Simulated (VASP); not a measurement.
A run of VASP 6.6.1:

The input INCAR:

```
SYSTEM = NiH2Cl
PREC = Accurate
ENCUT = 600
EDIFF = 1E-6
ISMEAR = 0
SIGMA = 0.15
LREAL = .False.
LASPH = .True.
NELM = 200
ALGO = Normal
ISIF = 2
LWAVE = .False.
LCHARG = .True.
ISPIN = 2
MAGMOM = 2 0 0 0
LORBIT = 11
LMAXMIX = 4
GGA = PE
LELF = .True.
LVHAR = .True.
NBANDS = 22
GGA_COMPAT = .False.
```

File KPOINTS:

```
regular mesh
0
Gamma
  5 5 3
  0 0 0
```

File POSCAR:

```
NiH2Cl
1.0
    3.0928475233     -0.0000000025      0.0000000000
   -1.5464237595      2.6784845264      0.0000000000
    0.0000000000      0.0000000000      4.5090980680
Ni H Cl
1 2 1
Direct
    0.0000000000      0.0000000000      0.5000000000
    0.3333333333      0.6666666667      0.4987142411
    0.6666666667      0.3333333333      0.5012857589
    0.0000000000      0.0000000000      0.0000000000
```

Potentials or basis: VASP PAW PBE potentials, release 64 (Ni, H, Cl).

Run with:

```bash
$ cat potpaw_PBE.64/Ni/POTCAR potpaw_PBE.64/H/POTCAR potpaw_PBE.64/Cl/POTCAR > POTCAR
$ mpirun -np 1 vasp_std > vasp.out
```

Hardware: 1 thread of Intel Xeon 8481C (shared host).

**Question.** How long does it take, and how much memory?

**Answer.** Run time: 19 s on 1 thread of Intel Xeon 8481C, with other jobs on the host, peak memory 0.2 GiB. Counts: scf iterations 15, k points 12.
